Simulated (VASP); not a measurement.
# Si11N16 (a cell with a defect) in VASP: further runs, part 2 of 2

VASP 6.6.1.

## Step 4: Single point, PBE

Input file INCAR:

```
ALGO     = Normal         # electronic algorithm
EDIFF    = 1E-6           # SCF threshold, eV
ENCUT    = 520            # plane-wave cutoff, eV
GGA      = PE             # functional
GGA_COMPAT= F            
ISIF     = 2              # what is computed and relaxed
ISMEAR   = -1             # smearing method
LASPH    = T              # aspherical terms in the spheres
LCHARG   = F              # write CHGCAR
LREAL    = F              # projectors in reciprocal space
LWAVE    = F              # write WAVECAR
NBANDS   = 81             # bands
NELM     = 120            # most SCF steps
PREC     = Accurate       # precision mode
SIGMA    = 0.01           # smearing width, eV
```

Input file KPOINTS:

```
k-points
0
Gamma
  1 1 1
```

Input file POSCAR:

```
Si11N16
1.0
    7.6639217100      0.0000000000      0.0000000000
   -3.8319608600      6.6371509000      0.0000000000
    0.0000000000      0.0000000000      5.8525451500
Si N
11 16
Direct
    0.2238811046      0.8241485169      0.3732564110
    0.4090754445      0.2244432467     -0.3747641878
    0.8199336339      0.5957467100      0.1252696132
    0.1768877235      0.4019454454      0.3768985052
    0.5907107858      0.7678844008      0.3743171210
    0.7691486927      0.1728117047      0.1252850904
    0.2238795470      0.8241501700      0.8772368047
    0.8216155730      0.5981104175      0.6252639369
    0.1769067877      0.4019366740      0.8737101184
    0.5907173025      0.7678758803      0.8762264426
    0.7707246291      0.1734510785      0.6252818136
    0.3290569235      0.6633035140      0.3767120533
    0.6804172017      0.3376666861      0.1252651272
    0.9614885800      0.6754566991      0.3768468997
    0.3079855124      0.9427450308      0.1252496398
    0.6694656457      0.7082016971      0.1252733693
    0.3427420186      0.3149449910      0.3909981424
    0.0372838156      0.3163852345      0.1252970172
    0.7021392721      0.0311726055      0.3768599097
    0.3290626220      0.6633110753      0.8738394312
    0.6699148679      0.3338349014      0.6252393589
    0.9614870434      0.6755203031      0.8736723087
    0.2940220517      0.9642079491      0.6252442279
    0.6643737788      0.7013326533      0.6252645757
    0.3428188304      0.3150024123      0.8594990361
    0.0279935501      0.3340798059      0.6253100950
    0.7021404222      0.0311681757      0.8737048318
```

Run with:

```console
$ cat potpaw_PBE.64/Si/POTCAR potpaw_PBE.64/N/POTCAR > POTCAR
$ mpirun -np 1 vasp_gam > vasp.out
```

Run time: 70 s. Hardware: 1 thread of Intel Xeon 8481C, shared host; peak memory 0.38 GiB.

The run converged. Its results:

```yaml
Free_energy: -208.3525 eV
Pressure: 2.3 GPa
Largest_force: 0.022 eV/Å
```

Forces on the atoms (eV/Å):
```
Si  -0.004 -0.004  0.020
Si   0.012 -0.012  0.001
Si  -0.008  0.020 -0.002
Si  -0.007  0.007 -0.004
Si   0.008  0.000  0.000
Si   0.008 -0.020 -0.001
Si  -0.004 -0.002 -0.018
Si  -0.006  0.000 -0.001
Si  -0.008  0.008  0.003
Si   0.008  0.001 -0.001
Si  -0.002  0.002  0.001
N   -0.009 -0.001  0.004
N   -0.001  0.008 -0.001
N    0.006  0.002  0.005
N    0.008  0.005 -0.001
N    0.006 -0.008  0.001
N   -0.005  0.000  0.010
N   -0.006  0.002  0.000
N    0.001 -0.002  0.002
N   -0.009 -0.002 -0.003
N    0.001 -0.005  0.001
N    0.006 -0.001 -0.004
N    0.004 -0.001  0.001
N    0.002  0.004  0.000
N   -0.005 -0.001 -0.009
N    0.005  0.000  0.000
N    0.000 -0.002 -0.002
```

Stress tensor (GPa, compression positive):
```
 0.48  0.06  0.00
 0.06 -2.47  0.00
 0.00  0.00  8.78
```

Levels at points of the mesh, in eV from the Fermi level:
| k point | band 59 | band 60 | band 61 | band 62 | band 63 | band 64 | band 65 | band 66 |
| --- | --- | --- | --- | --- | --- | --- | --- | --- |
| (0.00, 0.00, 0.00) | -0.28 | -0.25 | -0.05 | -0.04 | 0.04 | 0.26 | 4.57 | 4.86 |

Caveat: the k points lie up to 1.07 Å⁻¹ apart, too coarse for converged energies, forces and pressures.

## Step 5: Single point, PBE

Input file INCAR:

```
SYSTEM = Si11N16
PREC = Accurate
ENCUT = 520
EDIFF = 1E-6
ISMEAR = -1
SIGMA = 0.01
LREAL = .FALSE.
LASPH = .TRUE.
NELM = 120
ALGO = Normal
ISIF = 2
LWAVE = .FALSE.
LCHARG = .TRUE.
GGA = PE
LELF = .TRUE.
LVHAR = .TRUE.
NBANDS = 81
GGA_COMPAT = .FALSE.
```

Input file KPOINTS:

```
regular mesh
0
G
  1 1 1
  0 0 0
```

Input file POSCAR:

```
Si11N16
1.0
    7.6639217100      0.0000000000      0.0000000000
   -3.8319608600      6.6371509000      0.0000000000
    0.0000000000      0.0000000000      5.8525451500
Si N
11 16
Direct
    0.2230990159      0.8232652960      0.3775834177
    0.4082865716      0.2234613952      0.1256219271
    0.8208291698      0.5970231896      0.1255609280
    0.1759649185      0.4008924974      0.3740892114
    0.5897683068      0.7667020197      0.3765448952
    0.7698527977      0.1723414184      0.1255693004
    0.2231181677      0.8231869491      0.8735409756
    0.8191249255      0.5946483754      0.6255743281
    0.1759792360      0.4010273444      0.8772195461
    0.5897787604      0.7666613396      0.8745919713
    0.7680838212      0.1716396112      0.6255763785
    0.3281403694      0.6622677511      0.3740025824
    0.6691014412      0.3327588951      0.1255330768
    0.9606957296      0.6744452654      0.3739819077
    0.2931660224      0.9632479503      0.1255530681
    0.6636407348      0.7003298659      0.1256108208
    0.3419557166      0.3140015997      0.3599415205
    0.0271013287      0.3328999195      0.1256437979
    0.7011770248      0.0300112206      0.3739788321
    0.3281716515      0.6623266619      0.8771850312
    0.6793848300      0.3365739357      0.6254143977
    0.9606908955      0.6743604398      0.8771373596
    0.3073577213      0.9419210282      0.6255736447
    0.6685489675      0.7070184286      0.6255527990
    0.3421615281      0.3144278368      0.8915939760
    0.0362765558      0.3154115420      0.6256785563
    0.7011770954      0.0299850046      0.8771674320
```

Potentials or basis: VASP PAW PBE potentials, release 64 (Si, N).

Run with:

```console
$ cat potpaw_PBE.64/Si/POTCAR potpaw_PBE.64/N/POTCAR > POTCAR
$ mpirun -np 1 vasp_gam > vasp.out
```

OUTCAR:

```text
SYSTEM = Si11N16
   PREC = Accurate
   ENCUT = 520
   EDIFF = 1E-6
   ISMEAR = -1
   LREAL = .FALSE.
   LASPH = .TRUE.
   NELM = 120
   ISIF = 2
   GGA = PE

 ion  position               nearest neighbor table
   1  0.223  0.823  0.378-  23 1.66  15 1.74  14 1.75  12 1.78   7 2.90   7 2.95   2 3.04   5 3.05
                             8 3.06   3 3.06   4 3.07
   2  0.408  0.223  0.126-  25 1.72  17 1.72  15 1.73  13 1.74   6 2.99   3 3.02   1 3.04   7 3.04
                             4 3.09   9 3.09
   3  0.821  0.597  0.126-  22 1.73  14 1.73  16 1.74  13 1.76   8 2.93   8 2.93   2 3.02  10 3.05
                             5 3.05   1 3.06   7 3.06   6 3.08
   4  0.176  0.401  0.374-  17 1.71  12 1.74  26 1.74  18 1.76   9 2.91   9 2.94   5 3.00   6 3.07
                             1 3.07  11 3.09   2 3.09
   5  0.590  0.767  0.377-  24 1.72  16 1.74  12 1.75  19 1.75  10 2.91  10 2.94   4 3.00   8 3.04
                             3 3.05   1 3.05  11 3.06   6 3.07
   6  0.770  0.172  0.126-  18 1.72  19 1.73  27 1.73  13 1.75  11 2.93  11 2.93   2 2.99   9 3.07
                             4 3.07   5 3.07  10 3.07   3 3.08
   7  0.223  0.823  0.874-  23 1.66  15 1.74  22 1.75  20 1.78   1 2.90   1 2.95   2 3.04  10 3.05
                             8 3.06   3 3.06   9 3.07
   8  0.819  0.595  0.626-  21 1.71  22 1.75  14 1.75  24 1.75   3 2.93   3 2.93  10 3.04   5 3.04
                             7 3.06   1 3.06  11 3.07
   9  0.176  0.401  0.877-  25 1.71  20 1.74  26 1.74  18 1.76   4 2.91   4 2.94  10 3.00   6 3.07
                             7 3.07  11 3.09   2 3.09
  10  0.590  0.767  0.875-  24 1.72  16 1.74  20 1.75  27 1.75   5 2.91   5 2.94   9 3.00   8 3.04
                             3 3.05   7 3.05  11 3.06   6 3.07
  11  0.768  0.172  0.626-  21 1.71  19 1.75  27 1.75  26 1.78   6 2.93   6 2.93   5 3.06  10 3.06
                             8 3.07   4 3.09   9 3.09
  12  0.328  0.662  0.374-   4 1.74   5 1.75   1 1.78
  13  0.669  0.333  0.126-   2 1.74   6 1.75   3 1.76
  14  0.961  0.674  0.374-   3 1.73   1 1.75   8 1.75
  15  0.293  0.963  0.126-   2 1.73   1 1.74   7 1.74
  16  0.664  0.700  0.126-   5 1.74  10 1.74   3 1.74
  17  0.342  0.314  0.360-   4 1.71   2 1.72
  18  0.027  0.333  0.126-   6 1.72   9 1.76   4 1.76
  19  0.701  0.030  0.374-   6 1.73  11 1.75   5 1.75
  20  0.328  0.662  0.877-   9 1.74  10 1.75   7 1.78
  21  0.679  0.337  0.625-  11 1.71   8 1.71
  22  0.961  0.674  0.877-   3 1.73   7 1.75   8 1.75
  23  0.307  0.942  0.626-   1 1.66   7 1.66
  24  0.669  0.707  0.626-  10 1.72   5 1.72   8 1.75
  25  0.342  0.314  0.892-   9 1.71   2 1.72
  26  0.036  0.315  0.626-   9 1.74   4 1.74  11 1.78
  27  0.701  0.030  0.877-   6 1.73  11 1.75  10 1.75

  LATTYP: Found a hexagonal cell.
 ALAT       =     7.6639217100
 C/A-ratio  =     0.7636488695

  Lattice vectors:

 A1 = (   7.6639217100,   0.0000000000,   0.0000000000)
 A2 = (  -3.8319608600,   6.6371509000,   0.0000000000)
 A3 = (   0.0000000000,   0.0000000000,   5.8525451500)

Analysis of symmetry for initial positions (statically):
=====================================================================
 Subroutine PRICEL returns:
 Original cell was already a primitive cell.

 Routine SETGRP: Setting up the symmetry group for a
 hexagonal supercell.

 Subroutine GETGRP returns: Found  1 space group operations
 (whereof  1 operations were pure point group operations)
 out of a pool of 24 trial point group operations.

The static configuration has the point symmetry C_1 .

[... 117 lines left out ...]
 Following reciprocal coordinates:
            Coordinates               Weight
  0.000000  0.000000  0.000000      1.000000
   k-points           NKPTS =      1   k-points in BZ     NKDIM =      1   number of bands    NBANDS=     81
   number of dos      NEDOS =    301   number of ions     NIONS =     27
   total plane-waves  NPLWV = 172800
   dimension x,y,z NGX =    60 NGY =   60 NGZ =   48
   dimension x,y,z NGXF=   120 NGYF=  120 NGZF=   96
   ions per type =              11  16
   NGX,Y,Z   is equivalent  to a cutoff of  13.02, 13.02, 13.63 a.u.
   NGXF,Y,Z  is equivalent  to a cutoff of  26.03, 26.03, 27.27 a.u.
 SYSTEM =  Si11N16
   PREC   = accura    normal or accurate (medium, high low for compatibility)
   ISTART =      0    job   : 0-new  1-cont  2-samecut
   ICHARG =      2    charge: 1-file 2-atom 10-const
   ISPIN  =      1    spin polarized calculation?
   LNONCOLLINEAR =      F non collinear calculations
   LSORBIT =      F    spin-orbit coupling
   LASPH  =      T    aspherical Exc in radial PAW
   ENCUT  =  520.0 eV  38.22 Ry    6.18 a.u.  14.25 14.25 10.88*2*pi/ulx,y,z
   NELM   =    120;   NELMIN=  2; NELMDL= -5     # of ELM steps
   EDIFF  = 0.1E-05   stopping-criterion for ELM
   LREAL  =      F    real-space projection
   EDIFFG = 0.1E-04   stopping-criterion for IOM
   NSW    =      0    number of steps for IOM
   IBRION =     -1    ionic relax: 0-MD 1-quasi-New 2-CG
   NFREE  =      0    steps in history (QN), initial steepest desc. (CG)
   ISIF   =      2    stress and relaxation
   ISYM   =      2    0-nonsym 1-usesym 2-fastsym
   POTIM  = 0.5000    time-step for ionic-motion
   TEBEG  =    0.0;   TEEND  =   0.0 temperature during run
   PSTRESS=    0.0 pullay stress
   NELECT =     124.0000    total number of electrons
   NUPDOWN=      -1.0000    fix difference up-down
   EMIN   =  10.00;   EMAX   =-10.00  energy-range for DOS
   EFERMI =   0.00;   METHOD = LEGACY
   ISMEAR =    -1;   SIGMA  =   0.01  broadening in eV -4-tet -1-fermi 0-gaus
   EFERMI_NEDOS =   21; number of points for ismear=-14 and -15
   IALGO  =     38    algorithm
   IMIX   =      4    mixing-type and parameters
     AMIX     =   0.40;   BMIX     =  1.00
     AMIX_MAG =   1.60;   BMIX_MAG =  1.00
  volume/ion in A,a.u.               =      11.03        74.41
  Fermi-wavevector in a.u.,A,eV,Ry     =   1.222615  2.310406 20.337802  1.494786
  Thomas-Fermi vector in A             =   2.357755
   LORBIT       =      0    0 simple, 1 ext, 2 COOP (PROOUT), +10 PAW based schemes
   GGA     = PE    functional components
   LHFCALC =     F    Hartree Fock is set to
   AEXX    =    0.0000 exact exchange contribution
   IVDW    =     0    specifies the selected vdW correction
   LEPSILON=     F    determine dielectric tensor
   LRPA    =     F    only Hartree local field effects (RPA)
 non-spin polarized calculation
  energy-cutoff  :      520.00
  volume of cell :      297.70
 maximum number of plane-waves:      3992
 NGX is ok and might be reduce to    60
   NGX = 29   NGY = 29   NGZ = 21

 number of electron     123.9999994 magnetization

 Free energy of the ion-electron system (eV)
  ---------------------------------------------------
  ext. energy  EPLUGINS =         0.00000000
  ---------------------------------------------------
  free energy    TOTEN  =      -208.35250289 eV

  energy without entropy =     -208.34730742  energy(sigma->0) =     -208.34990515

 E-fermi :   5.5431     XC(G=0): -10.4507

 val. band max:        5.5033181848   @ k =   0.0000   0.0000   0.0000
 cond. band min:       5.5792146798   @ k =   0.0000   0.0000   0.0000
 fundamental gap:      0.0758964949
 Fermi energy:         5.5431106266

 k-point     1 :       0.0000    0.0000    0.0000
  band No.  band energies     occupation
      1     -12.2364      2.00000
      2     -10.9549      2.00000
      3     -10.7116      2.00000
      4     -10.3434      2.00000
      5     -10.0819      2.00000
      6      -9.9479      2.00000
[... 66 lines left out ...]
     73      11.4470      0.00000
     74      12.1577      0.00000
 [bands above 74 left out]

------------------------ aborting loop because EDIFF is reached ----------------------------------------

  FORCE on cell =-STRESS in cart. coord.  units (eV):
  Direction    XX          YY          ZZ          XY          YZ          ZX
  --------------------------------------------------------------------------------------
  -------------------------------------------------------------------------------------
  Total        0.8529356     -4.6125029     16.2664672      0.0921527      0.0008183     -0.0003981
  in kB        4.5903870    -24.8238827     87.5439827      0.4959539      0.0044040     -0.0021426
  external PRESSURE =      22.4368290 kB  Pullay stress =       0.0000000 kB

 VOLUME and BASIS-vectors are now :
 -----------------------------------------------------------------------------
  energy-cutoff  :      520.00
  volume of cell :      297.70
      direct lattice vectors                 reciprocal lattice vectors
     7.663921710  0.000000000  0.000000000     0.130481500  0.075333529  0.000000000
    -3.831960860  6.637150900  0.000000000     0.000000000  0.150667058  0.000000000
     0.000000000  0.000000000  5.852545150     0.000000000  0.000000000  0.170865833

 POSITION                                       TOTAL-FORCE (eV/Angst)
 -----------------------------------------------------------------------------------
     -1.44491      5.46414      2.20982         0.000436     -0.011690     -0.017106
      2.27278      1.48315      0.73521         0.001194     -0.001265      0.002575
      4.00300      3.96253      0.73485        -0.009248      0.004448      0.002852
     -0.18762      2.66078      2.18937        -0.007459      0.006222     -0.000154
      1.58197      5.08872      2.20375         0.009806      0.005658     -0.006549
      5.23969      1.14386      0.73490        -0.001414     -0.007629      0.000694
[... 19 lines left out ...]
     -0.93062      2.09343      3.66181         0.002797      0.003165     -0.003220
      5.25886      0.19902      5.13366         0.001115      0.004879     -0.002278
 -----------------------------------------------------------------------------------
    total drift:                                0.000005      0.000629      0.000606

  FREE ENERGIE OF THE ION-ELECTRON SYSTEM (eV)
  ---------------------------------------------------
  free  energy   TOTEN  =      -208.3525028887 eV

  energy  without entropy=     -208.3473074212  energy(sigma->0) =     -208.34990515
```

It took 66 s on 1 thread of Intel Xeon 8481C, shared host; peak memory 0.4 GiB.

Results:

| Property | Result |
| --- | --- |
| Free energy | -208.3525 eV |
| Pressure | 2.2 GPa |
| Largest force | 0.023 eV/Å |

Forces in eV/Å, atoms in the order of the input:
```
Si   0.000 -0.012 -0.017
Si   0.001 -0.001  0.003
Si  -0.009  0.004  0.003
Si  -0.007  0.006  0.000
Si   0.010  0.006 -0.007
Si  -0.001 -0.008  0.001
Si  -0.009  0.001  0.018
Si  -0.013  0.018 -0.006
Si  -0.006 -0.001  0.003
Si   0.009  0.007  0.011
Si   0.007 -0.013  0.001
N   -0.008 -0.001  0.006
N    0.000 -0.004  0.003
N    0.005  0.003  0.000
N    0.001  0.000 -0.002
N    0.000 -0.002 -0.006
N   -0.003 -0.003 -0.017
N    0.005  0.002  0.000
N    0.002  0.002  0.002
N   -0.005 -0.003 -0.005
N    0.007  0.002  0.005
N    0.007  0.005  0.001
N    0.002 -0.004 -0.002
N    0.004 -0.005  0.003
N   -0.004 -0.008  0.006
N    0.003  0.003 -0.003
N    0.001  0.005 -0.002
```

Levels at points of the mesh, in eV from the Fermi level:
```
           k point  band 58  band 59  band 60  band 61  band 62  band 63  band 64  band 65  band 66  band 67
(0.00, 0.00, 0.00)    -0.75    -0.28    -0.25    -0.05    -0.04     0.04     0.26     4.57     4.86     4.95
```

Caveat: the k points lie up to 1.07 Å⁻¹ apart, too coarse for converged energies, forces and pressures.

## Step 6: The runs side by side

| cell | pressure (GPa) | largest force (eV/Å) |
| --- | --- | --- |
| as given, atomic positions A | 2.2 | 0.02 |
| as given, atomic positions B | -1.8 | 0.07 |
| as given, atomic positions C | 2.3 | 0.02 |

Alike in all rows: task single point; level PBE; potentials or basis VASP PAW PBE potentials, release 64 (Si, N); no spin polarisation; k mesh 1 × 1 × 1; cutoff (eV) 520; smearing fermi-dirac 0.01 eV.

Caveats: all runs use coarse meshes.

Total energies depend on the potentials used, so only differences within one code and one set of settings carry meaning.
